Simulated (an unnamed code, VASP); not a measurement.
Two plane-wave programs on Te

INCAR

```
ALGO = Normal
EDIFF = 1E-6
ENCUT = 520
GGA = PE
ISIF = 2
ISMEAR = -1
LASPH = T
LCHARG = F
LREAL = F
LWAVE = F
NBANDS = 9
NELM = 80
PREC = Accurate
SIGMA = 0.1
```

The input KPOINTS:

```
k-points
0
Gamma
  18 18 18
```

Contents of POSCAR:

```
Te
1.0
    0.0000000000      2.5125072436      2.5125072436
    2.5125072436      0.0000000000      2.5125072436
    2.5125072436      2.5125072436      0.0000000000
Te
1
Direct
    0.0000000000      0.0000000000      0.0000000000
```

Input for the unnamed code:

```yaml
crystal:
  lattice:
    - [0.0, 2.5125072436, 2.5125072436]
    - [2.5125072436, 0.0, 2.5125072436]
    - [2.5125072436, 2.5125072436, 0.0]
  atoms:
    - { symbol: Te, position: [0.0, 0.0, 0.0] }
hamiltonian:
  xc: pbe
  pseudopotentials:
    kind: paw
    paw:
      Te: "pseudopotentials/Te.paw"
basis:
  ecutwfc: 420
  fft_grid_basis: typed
kpoints:
  mp_grid: { grid: [18, 18, 18], shift: [0, 0, 0] }
magnetization:
  spin_polarized: false
scf:
  occupations: { method: fermi_dirac, width: 0.1 }
output:
  stress: true
```

Alike in both runs: task single point; functional PBE; k mesh 18 × 18 × 18; occupations fermi-dirac, width 0.1 eV; no spin polarisation.

```csv
,VASP,unnamed code
version,VASP 6.6.1,unnamed code
potentials or method,"VASP PAW PBE potentials, release 64 (Te)","plane waves (420 eV) with PAW, scalar-relativistic"
plane-wave cutoff (eV),520,420
valence electrons in the cell,6,16
```

The unnamed code gave:

```
pressure (GPa) : -4.5
```

Task: Estimate VASP's values.

Result: Pressure (GPa): -4.6.

The functional is the same, so the differences come from potentials, cutoffs and numerics. VASP's potentials hold 6 valence electrons a cell and the unnamed code's 16, so a difference there can come from the potentials and not from the codes.

Neither program's run includes spin-orbit coupling.
